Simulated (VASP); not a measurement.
Input of a VASP 6.6.1 run:

Contents of INCAR:

```
  PREC = Accurate
  ENCUT = 750
  EDIFF = 1E-6
  ISMEAR = 0
  SIGMA = 0.02
  LREAL = False
  LASPH = True
  NELM = 120
  ALGO = Normal
  ISIF = 2
  LWAVE = False
  LCHARG = False
  GGA = CA
  NBANDS = 12
  GGA_COMPAT = False
```

Contents of KPOINTS:

```
Automatic mesh
0
Gamma
  10 10 10
```

File POSCAR:

```
LiF
1.0
    0.0000000000      1.9537008176      1.9537008176
    1.9537008176      0.0000000000      1.9537008176
    1.9537008176      1.9537008176      0.0000000000
Li F
1 1
Direct
    0.0000000000      0.0000000000      0.0000000000
    0.5000000000      0.5000000000      0.5000000000
```

Potentials or basis: VASP PAW LDA potentials, release 64 (Li_sv, F).

Command:

```console
$ cat potpaw_LDA.64/Li_sv/POTCAR potpaw_LDA.64/F/POTCAR > POTCAR
$ mpirun -np 1 vasp_std > vasp.out
```

Question: What does it give for the pressure?

Answer: -0.4 GPa.

Question: What does it give for the band gap on the k mesh?

Answer: 9.69 eV.

A k mesh can miss the band edges.

The LDA single point behind this (2 atoms in its input) took 12 s (wall time) on one MPI rank of Intel Xeon 8481C. The host was shared with other jobs.
